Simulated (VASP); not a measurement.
# LiTa16: single point with PBE

System: LiTa16, a slab with vacuum.

```
CELL_PARAMETERS angstrom
6.63793 0.00000 0.00000
0.00000 6.63793 0.00000
0.00000 0.00000 20.29966
ATOMIC_POSITIONS crystal
Ta 0.25000 0.25000 0.19705
Ta 0.25000 0.75000 0.19705
Ta 0.75000 0.25000 0.19705
Ta 0.75000 0.75000 0.19705
Ta 0.00000 0.00000 0.27880
Ta 0.00000 0.50000 0.27880
Ta 0.50000 0.00000 0.27880
Ta 0.50000 0.50000 0.27880
Ta 0.25000 0.25000 0.35991
Ta 0.25000 0.75000 0.35991
Ta 0.75000 0.25000 0.35991
Ta 0.75000 0.75000 0.35991
Ta 0.00000 0.00000 0.43349
Ta 0.00000 0.50000 0.43349
Ta 0.50000 0.00000 0.43349
Ta 0.50000 0.50000 0.43349
Li 0.18750 0.25000 0.53904
```

* Program: VASP 6.6.1
* Task: single point
* Functional: PBE
* Potentials or basis: VASP PAW PBE potentials, release 64 (Ta_pv, Li_sv)
* Cutoff: 520 eV
* k mesh: 4 × 4 × 1
* Occupations: gaussian, width 0.1 eV
* Spin: no spin polarisation
* Dipole correction: yes
* Further INCAR settings: LREAL = Auto; ALGO = Normal; EDIFF = 1e-06; NBANDS = 104

The largest force is 0.875 eV/Å. The band gap on the k mesh is zero (an odd number of electrons rules out a gap without spin polarisation).

Forces in eV/Å, atoms in the order of the input:
```
Ta   0.005  0.000  0.803
Ta   0.003  0.000  0.761
Ta  -0.011  0.000  0.758
Ta  -0.007  0.000  0.826
Ta   0.037  0.030 -0.874
Ta   0.037 -0.030 -0.874
Ta  -0.032  0.035 -0.846
Ta  -0.032 -0.035 -0.846
Ta  -0.003  0.000  0.101
Ta   0.064  0.000 -0.096
Ta   0.014  0.000 -0.084
Ta  -0.002  0.000  0.030
Ta  -0.104 -0.085  0.026
Ta  -0.104  0.085  0.026
Ta  -0.056  0.007  0.143
Ta  -0.056 -0.007  0.143
Li   0.247  0.000 -0.002
```

Levels at points of the mesh, in eV from the Fermi level:
| k point | band 85 | band 86 | band 87 | band 88 | band 89 | band 90 | band 91 | band 92 | band 93 | band 94 |
| --- | --- | --- | --- | --- | --- | --- | --- | --- | --- | --- |
| (0.00, 0.00, 0.00) | -0.15 | -0.12 | -0.07 | -0.01 | 0.12 | 0.12 | 0.17 | 0.17 | 0.35 | 0.35 |
| (0.50, 0.00, 0.00) | -0.68 | -0.45 | -0.41 | -0.39 | -0.37 | 0.09 | 0.14 | 0.18 | 0.29 | 0.29 |
| (0.00, 0.50, 0.00) | -0.68 | -0.45 | -0.42 | -0.38 | -0.37 | 0.09 | 0.14 | 0.17 | 0.29 | 0.29 |
| (0.50, 0.50, 0.00) | -1.04 | -0.90 | -0.83 | -0.83 | -0.82 | -0.20 | -0.19 | -0.16 | -0.12 | 0.18 |

Run time: 110 min on 1 thread of Intel Xeon 8259CL, on a shared host, peak memory 1.1 GiB.

Caveat: spin-orbit coupling is left out, which moves the levels of the heavy elements.
